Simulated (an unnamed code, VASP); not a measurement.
**Two plane-wave programs on C**

Contents of INCAR:

```
SYSTEM = C
PREC     = Accurate       ! precision mode
ENCUT    = 600            ! plane-wave cutoff, eV
EDIFF    = 1E-6           ! SCF threshold, eV
ISMEAR   = -1             ! smearing method
SIGMA    = 0.1            ! smearing width, eV
LREAL    = .False.        ! projectors in reciprocal space
LASPH    = .True.         ! aspherical terms in the spheres
NELM     = 100            ! most SCF steps
ALGO     = Normal         ! electronic algorithm
ISIF     = 3              ! what is computed and relaxed
LWAVE    = .False.        ! write WAVECAR
LCHARG   = .False.        ! write CHGCAR
GGA      = PS             ! functional
IBRION   = 2              ! ionic algorithm
NSW      = 80             ! ionic steps
EDIFFG   = -0.01          ! ionic threshold
```

KPOINTS

```
regular mesh
0
Gamma
  16 16 16
  0 0 0
```

The input POSCAR:

```
C
1.0
    1.9260827495      0.0000000000      0.0000000000
    0.0000000000      1.9260827495      0.0000000000
    0.0000000000      0.0000000000      1.9260827495
C
1
Direct
    0.0000000000      0.0000000000      0.0000000000
```

Input for the unnamed code:

```yaml
crystal:
  lattice:
    - [1.9260827495, 0.0, 0.0]
    - [0.0, 1.9260827495, 0.0]
    - [0.0, 0.0, 1.9260827495]
  atoms:
    - { symbol: C, position: [0.0, 0.0, 0.0] }
hamiltonian:
  xc: pbesol
  pseudopotentials:
    kind: paw
    paw:
      C: "pseudopotentials/C.paw"
basis:
  ecutwfc: 420
  fft_grid_basis: typed
kpoints:
  mp_grid: { grid: [16, 16, 16], shift: [0, 0, 0] }
magnetization:
  spin_polarized: false
scf:
  occupations: { method: fermi_dirac, width: 0.1 }
relax:
  max_steps: 60
  f_tol: 0.01
  cell: {}
output:
  write_density: true
  write_potential: true
  elf: true
  volumetric_format: npy
```

Alike in both runs: task relaxation of cell and atoms; functional PBEsol; k mesh 16 × 16 × 16; occupations fermi-dirac, width 0.1 eV; no spin polarisation.

|  | VASP | unnamed code |
| --- | --- | --- |
| version | VASP 6.6.1 | unnamed code |
| potentials or method | VASP PAW PBE potentials, release 64 (C), cutoff 600 eV | plane waves (420 eV) with PAW, scalar-relativistic |
| valence electrons in the cell | 4 | 4 |

|  | VASP | unnamed code | unnamed code less VASP |
| --- | --- | --- | --- |
| relaxed volume (Å³/atom) | 5.40 | 5.41 | +0.001 |
| relaxed cell length with the largest relative difference (Å) | 1.755 | 1.755 | +0.0001 |

VASP's potentials were made for PBE, not for PBEsol, and the unnamed code warns of the same on its side.

Noted on VASP's run: the volume moved by over 15 %.

Time and hardware:

|  | unnamed code | VASP |
| --- | --- | --- |
| wall time | 5.4 s | not given |
| run on | 2 threads | 1 core |
| processor | Arm Neoverse N1 | Intel Xeon 6975P-C |
| launch command | not recorded | `mpirun -np 1 vasp_std > vasp.out` |

Each run was timed once on a host shared with other jobs, which can slow it. The unnamed code's time covers its whole relaxation, of 8 steps. The unnamed code was a development build. These times show the scale of the cost.
